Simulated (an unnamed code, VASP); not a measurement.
**Two plane-wave programs on BAs**

```
CELL_PARAMETERS angstrom
0.00000 2.38394 2.38394
2.38394 0.00000 2.38394
2.38394 2.38394 0.00000
ATOMIC_POSITIONS crystal
B 0.00000 0.00000 0.00000
As 0.72483 0.77517 0.77517
```

Alike in both runs: task single point; functional PBEsol; k mesh 12 × 12 × 12; occupations gaussian, width 0.05 eV; no spin polarisation.

|  | VASP | unnamed code |
| --- | --- | --- |
| version | VASP 6.6.1 | unnamed code |
| potentials or method | VASP PAW PBE potentials, release 64 (B, As_d), cutoff 600 eV | scalar-relativistic, plane waves, PAW |
| valence electrons in the cell | 18 | 18 |

The unnamed code gave:

| Item | Value |
| --- | --- |
| pressure (GPa) | 0.9 |
| traceless stress, the component that is largest in VASP (GPa) | 5.31 |
| rms of the force components (eV/Å) | 1.128 |

Problem. Estimate VASP's values.

Solution. Pressure (GPa): 0.7; traceless stress, the component that is largest in VASP (GPa): 5.23; rms of the force components (eV/Å): 1.122.

VASP's potentials were made for PBE, not for PBEsol. Atom by atom the forces differ by 0.006 eV/Å (rms over components).

Run times:

|  | VASP | unnamed code |
| --- | --- | --- |
| wall time | not given | 2.6 s |
| run on | 1 core | 4 threads |
| processor | Intel Xeon Platinum 8488C (Sapphire Rapids) | not recorded |
| launch command | `mpirun -np 1 vasp_std > vasp.out` | `dft run input.yaml --threads 4 --pin off --max-ram 4096MiB --backend cpu --events-out ev --progress --plain --runs-dir out` |

Each run was timed once on a host shared with other jobs, which can slow it. A run may also have computed things that aren't shown. The unnamed code was a development build.
